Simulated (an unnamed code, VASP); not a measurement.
# Two plane-wave programs on AlN

Contents of INCAR:

```
ALGO = Normal
EDIFF = 1E-6
ENCUT = 520
ISIF = 2
ISMEAR = 0
LASPH = True
LCHARG = False
LREAL = False
LWAVE = False
NBANDS = 26
NELM = 80
PREC = Accurate
SIGMA = 0.05
```

Contents of KPOINTS:

```
k-points
0
Gamma
  8 6 4
```

Contents of POSCAR:

```
AlN
1.0
   -1.6378403119      2.8368226349      0.0000000000
    0.0000000000      0.0000000000      4.1006264518
    4.9135209358      2.8368226349      0.0000000000
Al N
4 4
Direct
    0.6500599896      0.7500000000      0.1914501777
    1.0000000000      0.7500000000      0.6666666667
    0.0000000000      0.2500000000      0.3333333333
    0.5000000000      0.2500000000      0.8333333333
    0.5000000000      0.2500000000      0.1666666667
    1.0000000000      0.2500000000      0.6666666667
    0.0000000000      0.7500000000      0.3333333333
    0.5000000000      0.7500000000      0.8333333333
```

Input for the unnamed code:

```yaml
crystal:
  lattice:
    - [-1.6378403119, 2.8368226349, 0.0]
    - [0.0, 0.0, 4.1006264518]
    - [4.9135209358, 2.8368226349, 0.0]
  atoms:
    - { symbol: Al, position: [0.6500599896, 0.75, 0.1914501777] }
    - { symbol: Al, position: [1.0, 0.75, 0.6666666667] }
    - { symbol: Al, position: [0.0, 0.25, 0.3333333333] }
    - { symbol: Al, position: [0.5, 0.25, 0.8333333333] }
    - { symbol: "N", position: [0.5, 0.25, 0.1666666667] }
    - { symbol: "N", position: [1.0, 0.25, 0.6666666667] }
    - { symbol: "N", position: [0.0, 0.75, 0.3333333333] }
    - { symbol: "N", position: [0.5, 0.75, 0.8333333333] }
basis:
  ecutwfc: 420
kpoints:
  mp_grid: { grid: [8, 6, 4] }
hamiltonian:
  xc: lda
  pseudopotentials: { kind: paw, paw: { folder: soft_1 } }
scf:
  occupations: { method: gaussian, width: 0.05 }
output:
  forces: true
  stress: true
  eigenvalues: true
```

Alike in both runs: task single point; functional LDA; k mesh 8 × 6 × 4; occupations gaussian, width 0.05 eV; no spin polarisation.

|  | VASP | unnamed code |
| --- | --- | --- |
| version | VASP 6.6.1 | unnamed code |
| potentials or method | VASP PAW LDA potentials, release 64 (Al, N), cutoff 520 eV | scalar-relativistic, plane waves, PAW |
| valence electrons in the cell | 32 | 32 |

VASP gave:

- gap on the k mesh at the Fermi level (eV): 3.40
- least direct gap on the mesh (eV): 3.40
- pressure (GPa): 19.5
- traceless stress, the component that is largest in VASP (GPa): 41.10
- rms of the force components (eV/Å): 6.976

Task: What did the unnamed code give for the same quantities?

Result: gap on the k mesh at the Fermi level (eV): 3.39; least direct gap on the mesh (eV): 3.39; pressure (GPa): 18.7; traceless stress, the component that is largest in VASP (GPa): 40.60; rms of the force components (eV/Å): 6.912.

LDA's correlation is that of Perdew and Zunger in VASP and of Perdew and Wang (1992) in the unnamed code. Atom by atom the forces differ by 0.064 eV/Å (rms over components).

Cost of the runs:

- unnamed code: 13 s of wall time on 2 threads of an Arm Neoverse N1, started by `dft run input.yaml --threads 2 --pin off --max-ram 4096MiB --backend cpu --events-out ev --progress --plain --runs-dir out`.

Each run was timed once on a shared host, so it is rough. A run may also have computed things that aren't shown. The unnamed code was a development build. These times show the scale of the cost.
